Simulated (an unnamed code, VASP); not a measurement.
Br: VASP beside the unnamed code

Contents of INCAR:

```
ALGO = Normal ; EDIFF = 1E-6
EDIFFG = -0.005 ; ENCUT = 600
GGA = PE ; IBRION = 2
ISIF = 3 ; ISMEAR = -1
LASPH = True ; LCHARG = False
LREAL = False ; LWAVE = False
NELM = 100 ; NSW = 60
PREC = Accurate ; SIGMA = 0.1
```

KPOINTS

```
k-points
0
Gamma
  15 15 14
```

The input POSCAR:

```
Br
1.0
    3.2552139605      0.0000000000      0.0000000000
   -1.6276069802      2.8190979845      0.0000000000
    0.0000000000      0.0000000000      3.0599011228
Br
1
Direct
    0.0000000000      0.0000000000      0.0000000000
```

Input for the unnamed code:

```yaml
crystal:
  lattice:
    - [3.2552139605, 0.0, 0.0]
    - [-1.6276069802, 2.8190979845, 0.0]
    - [0.0, 0.0, 3.0599011228]
  atoms:
    - { symbol: Br, position: [0.0, 0.0, 0.0] }
kpoints:
  mp_grid: { grid: [15, 15, 14] }
scf:
  occupations: { method: fermi_dirac, width: 0.1 }
hamiltonian:
  xc: pbe
  pseudopotentials: { kind: paw }
output:
  forces: true
  stress: true
  write_density: true
  write_potential: true
  elf: true
  volumetric_format: npy
relax:
  f_tol: 0.005
  max_steps: 40
  cell: {}
```

Alike in both runs: task relaxation of cell and atoms; functional PBE; k mesh 15 × 15 × 14; occupations fermi-dirac, width 0.1 eV; no spin polarisation.

```csv
,VASP,unnamed code
version,VASP 6.6.1,unnamed code
potentials or method,"VASP PAW PBE potentials, release 64 (Br)","PAW with the unnamed code's default frozen-core files, scalar-relativistic"
plane-wave cutoff (eV),600,420
valence electrons in the cell,7,7
```

|  | VASP | unnamed code | unnamed code less VASP |
| --- | --- | --- | --- |
| relaxed volume (Å³/atom) | 35.64 | 35.69 | +0.043 |
| relaxed cell length with the largest relative difference (Å) | 3.979 | 3.982 | +0.0027 |

Noted on VASP's run: the volume moved by over 15 %.

Cost of the runs:

- unnamed code: 42 s of wall time on 1 thread of an Arm Neoverse V1, started by `dft run input.yaml --threads 1 --pin off --max-ram 2048MiB --backend cpu --events-out ev --progress --plain --runs-dir out`.

Each run was timed once on a shared host, so it is rough. The unnamed code's time covers its whole relaxation, of 13 steps. The unnamed code was a development build.
